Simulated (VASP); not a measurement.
**Mg33S31 (a cell with a defect): single point with PBEsol**

The system is Mg33S31 (a cell with a defect).

```
S Mg
1.0
    10.36396    0.00000    0.00000
     0.00000   10.36396    0.00000
     0.00000    0.00000   10.36396
S Mg
31 33
Direct
  0.24984 0.99953 0.00001
  0.24970 0.99952 0.50031
  0.24981 0.49960 0.99929
  0.74977 0.99967 0.00021
  0.74978 0.99962 0.50033
  0.74971 0.49971 0.00002
  0.75031 0.49966 0.50030
  0.99813 0.24804 0.99907
  0.98952 0.23942 0.49902
  0.99905 0.75023 0.00043
  0.99719 0.75223 0.50048
  0.50052 0.24896 0.00038
  0.50226 0.24695 0.50050
  0.50125 0.75119 0.00158
  0.50984 0.75977 0.50165
  0.99801 0.99844 0.24867
  0.99912 0.99976 0.75092
  0.98918 0.49836 0.23982
  0.99739 0.49981 0.75277
  0.50037 0.99957 0.24976
  0.50137 0.00083 0.75193
  0.50235 0.49956 0.24791
  0.51015 0.50087 0.76063
  0.24854 0.23905 0.23982
  0.24974 0.24726 0.75274
  0.24949 0.75215 0.24796
  0.25107 0.76018 0.76079
  0.74855 0.24805 0.24872
  0.74972 0.24894 0.75100
  0.74963 0.75038 0.24965
  0.75098 0.75120 0.75188
  0.25090 0.49944 0.49795
  0.00028 0.99903 0.99966
  0.99654 0.99657 0.49967
  0.99640 0.49915 0.99698
  0.99299 0.49209 0.49272
  0.49951 0.00031 0.00107
  0.50327 0.00259 0.50092
  0.50303 0.50024 0.00343
  0.50831 0.50721 0.50872
  0.24946 0.24629 0.99693
  0.24210 0.24178 0.49282
  0.25019 0.75298 0.00358
  0.25708 0.75708 0.50878
  0.74931 0.25005 0.99977
  0.74675 0.24636 0.49988
  0.75032 0.74936 0.00092
  0.75278 0.75297 0.50080
  0.24937 0.99637 0.24678
  0.25043 0.00299 0.75354
  0.24158 0.49162 0.24084
  0.25731 0.50784 0.75594
  0.74913 0.99912 0.25068
  0.75058 0.00030 0.74993
  0.74647 0.49922 0.24679
  0.75314 0.50009 0.75349
  0.99976 0.24952 0.25025
  0.00119 0.25101 0.74765
  0.00087 0.74712 0.25155
  0.00228 0.74856 0.74916
  0.49727 0.25107 0.25176
  0.49862 0.25222 0.74935
  0.49816 0.74824 0.25309
  0.50009 0.74980 0.75057
```

| Property | Result |
| --- | --- |
| Program | VASP 6.6.1 |
| Task | single point |
| Functional | PBEsol |
| Potentials or basis | VASP PAW PBE potentials, release 64 (S, Mg) |
| Cutoff | 400 eV |
| k mesh | 1 × 1 × 1, shifted |
| Occupations | fermi-dirac, width 0.05 eV |
| Spin | collinear spin |
| Dipole correction | no |
| Charge | -2 |
| Further INCAR settings | LREAL = Auto; ALGO = Normal; EDIFF = 1e-06; NBANDS = 168; ISYM = -1; NELECT = 254.0 |

```yaml
Largest_force: 0.047 eV/Å
Net_moment: 1.91 μB per cell
Site_moments: S +0.01, +0.00, -0.00, +0.03 (each value once); Mg +0.10, +0.00, +0.03, +0.01, +0.04, -0.00 (each value once) μB
Valence_electrons_inside_the_program's_atomic_spheres: S 3.81, 3.80, 3.79 (each value once); Mg 0.52, 0.32, 0.33, 0.34, 0.35 (each value once)
```

Forces on the atoms (eV/Å):
```
S   -0.002  0.004  0.006
S    0.005 -0.002 -0.003
S   -0.001  0.003 -0.012
S    0.003 -0.003  0.003
S    0.007  0.001  0.000
S    0.002 -0.002  0.002
S    0.000 -0.002 -0.002
S    0.009  0.004 -0.002
S    0.009  0.007  0.002
S    0.003  0.005 -0.009
S    0.004 -0.010 -0.007
S   -0.003  0.003  0.001
S   -0.001  0.010 -0.002
S    0.001  0.001  0.003
S   -0.002 -0.008  0.003
S    0.011  0.000  0.001
S    0.005 -0.003  0.000
S    0.013  0.001  0.010
S    0.009 -0.007 -0.010
S    0.003  0.001 -0.002
S    0.003  0.000  0.001
S   -0.013  0.004  0.005
S   -0.007  0.004 -0.005
S    0.000  0.014  0.008
S    0.004  0.011 -0.008
S    0.005 -0.009  0.006
S   -0.004 -0.011 -0.008
S    0.001  0.003  0.004
S    0.010  0.007 -0.004
S   -0.001 -0.004  0.003
S    0.000  0.001  0.000
Mg   0.000  0.001  0.003
Mg  -0.012  0.008  0.005
Mg   0.006 -0.007 -0.001
Mg   0.008 -0.006 -0.003
Mg  -0.036  0.009  0.004
Mg   0.005 -0.010 -0.009
Mg  -0.015  0.010  0.002
Mg  -0.006  0.001  0.007
Mg   0.035 -0.005 -0.004
Mg  -0.012  0.003  0.000
Mg   0.002 -0.034  0.003
Mg   0.007 -0.010  0.001
Mg  -0.005  0.038 -0.003
Mg   0.001 -0.006  0.003
Mg  -0.015  0.003 -0.007
Mg  -0.007  0.004 -0.002
Mg   0.012 -0.004  0.003
Mg  -0.011 -0.004  0.008
Mg   0.002  0.000 -0.010
Mg   0.003  0.005 -0.032
Mg   0.000 -0.008  0.046
Mg   0.001  0.002 -0.008
Mg  -0.013 -0.006  0.006
Mg  -0.006 -0.005  0.006
Mg   0.002  0.005 -0.005
Mg  -0.012 -0.007 -0.012
Mg  -0.008  0.000  0.006
Mg   0.000 -0.003  0.008
Mg  -0.004  0.000 -0.001
Mg   0.000 -0.006  0.003
Mg  -0.002 -0.003 -0.010
Mg   0.005 -0.001 -0.003
Mg   0.002  0.009  0.009
```

Levels at points of the mesh, in eV from the Fermi level:
Spin up:
```csv
k point,band 124,band 125,band 126,band 127,band 128,band 129,band 130,band 131,band 132,band 133
"(0.25, 0.25, 0.25)",-3.27,-2.70,-0.54,-0.18,-0.17,0.28,0.28,0.28,1.32,1.32
```
Spin down:
| k point | band 123 | band 124 | band 125 | band 126 | band 127 | band 128 | band 129 | band 130 |
| --- | --- | --- | --- | --- | --- | --- | --- | --- |
| (0.25, 0.25, 0.25) | -3.25 | -3.25 | -2.27 | -0.30 | 0.19 | 0.19 | 0.29 | 0.52 |

Wall time 15 min on 1 thread of Intel(R) Xeon(R) Platinum 8375C CPU @ 2.90GHz (Ice Lake), on a shared host, peak memory 1 GiB.

Caveat: the cell carries a net charge on a neutralising background, which shifts energy and pressure; the cell is charged against a uniform background, so pressure and absolute levels hang on convention; the PAW data sets were made with another functional, which shifts forces and pressure a little.
